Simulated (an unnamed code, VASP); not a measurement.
One calculation of ZnSe, two programs

The input INCAR:

```
SYSTEM = ZnSe
PREC = Accurate ; ENCUT = 520
EDIFF = 1E-7 ; ISMEAR = 0
SIGMA = 0.02 ; LREAL = .False.
LASPH = .True. ; NELM = 100
ALGO = Normal ; ISIF = 2
LWAVE = .False. ; LCHARG = .False.
GGA = PS ; NBANDS = 16
```

Contents of KPOINTS:

```
regular mesh
0
Gamma
  8 8 8
  0 0 0
```

POSCAR

```
ZnSe
1.0
    0.0000000000      2.8338000000      2.8338000000
    2.8338000000      0.0000000000      2.8338000000
    2.8338000000      2.8338000000      0.0000000000
Zn Se
1 1
Direct
   -0.0186745712     -0.0305808455      0.0369786153
    0.7500000000      0.7500000000      0.7500000000
```

Input for the unnamed code:

```yaml
crystal:
  lattice:
    - [0.0, 2.8338, 2.8338]
    - [2.8338, 0.0, 2.8338]
    - [2.8338, 2.8338, 0.0]
  atoms:
    - { symbol: Zn, position: [-0.0186745712, -0.0305808455, 0.0369786153] }
    - { symbol: Se, position: [0.75, 0.75, 0.75] }
basis:
  ecutwfc: 420
kpoints:
  mp_grid: { grid: [8, 8, 8] }
hamiltonian:
  xc: pbesol
scf:
  occupations: { method: gaussian, width: 0.02 }
output:
  forces: true
  stress: true
  eigenvalues: true
```

Change from the starting cell: one atom moved.

Alike in both runs: task single point; functional PBEsol; k mesh 8 × 8 × 8; occupations gaussian, width 0.02 eV; no spin polarisation.

```csv
,VASP,unnamed code
version,VASP 6.6.1,unnamed code
potentials or method,"VASP PAW PBE potentials, release 64 (Zn, Se), cutoff 520 eV","scalar-relativistic, plane waves, PAW"
valence electrons in the cell,18,28
```

```tsv
	VASP	unnamed code	unnamed code less VASP
gap on the k mesh at the Fermi level (eV)	1.06	1.05	-0.003
least direct gap on the mesh (eV)	1.06	1.05	-0.003
pressure (GPa)	-0.2	-0.5	-0.26
traceless stress, the component that is largest in VASP (GPa)	2.70	2.62	-0.073
rms of the force components (eV/Å)	0.518	0.510	-0.0081
```

VASP's potentials were made for PBE, not for PBEsol. Atom by atom the forces differ by 0.008 eV/Å (rms over components). The functional is the same, so the differences come from potentials, cutoffs and numerics. VASP's potentials hold 18 valence electrons a cell and the unnamed code's 28, so a difference there can come from the potentials and not from the codes.

Run times:

|  | unnamed code | VASP |
| --- | --- | --- |
| wall time | 22 s | not given |
| run on | 1 thread | 1 core |
| processor | not recorded | Intel Xeon 8259CL |
| launch command | `dft run input.yaml --threads 1 --pin off --max-ram 1331MiB --backend cpu --events-out ev --progress --plain --runs-dir out` | `mpirun -np 1 vasp_std > vasp.out` |

Each run was timed once on a host shared with other jobs, which can slow it. A run may also have computed things that aren't shown. The unnamed code was a development build. These times show the scale of the cost.
